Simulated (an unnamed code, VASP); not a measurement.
## Fe: VASP beside the unnamed code

```
Fe
1.0
     2.53504    0.00000    0.00000
    -1.26752    2.19541    0.00000
     0.00000    0.00000    8.64968
Fe
4
Direct
  0.00000 0.00000 0.00000
  0.00000 0.00000 0.50000
  0.33333 0.66667 0.25000
  0.66667 0.33333 0.75000
```

Alike in both runs: functional PBE; k mesh 15 × 15 × 4; occupations fermi-dirac, width 0.08 eV; collinear spin.

The unnamed code relaxed the structure, and its values are those at the end. VASP's run is a single point on that final structure, the one shown.

|  | VASP | unnamed code |
| --- | --- | --- |
| version | VASP 6.6.1 | unnamed code |
| potentials or method | VASP PAW PBE potentials, release 64 (Fe) | PAW with the unnamed code's default frozen-core files, scalar-relativistic |
| plane-wave cutoff (eV) | 520 | 420 |
| valence electrons in the cell | 32 | 64 |

|  | VASP | unnamed code | unnamed code less VASP |
| --- | --- | --- | --- |
| pressure (GPa) | -0.1 | 0.0 | +0.11 |
| net moment per atom (μB) | 2.58 | 2.57 | -0.007 |
| size of the moment on the site where the two differ most (μB) | 2.57 | 2.60 | +0.032 |

Site moments also hang on the region over which each program counts them. VASP's potentials hold 32 valence electrons a cell and the unnamed code's 64, so a difference there can come from the potentials and not from the codes.

Run times:

|  | VASP | unnamed code |
| --- | --- | --- |
| wall time | not given | 99 s |
| run on | 1 core | 2 threads |
| processor | Intel Xeon Platinum 8259CL (Skylake/Cascade Lake) | AMD EPYC 7R43 (Zen 3) |
| launch command | `mpirun -np 1 vasp_std > vasp.out` | `dft run input.yaml --threads 2 --pin off --max-ram 6144MiB --backend cpu --events-out ev --progress --plain --runs-dir out` |

Each time is that of a single run on a shared host, so it is rough. The unnamed code's time covers its whole relaxation, of 9 steps. The unnamed code was a development build.
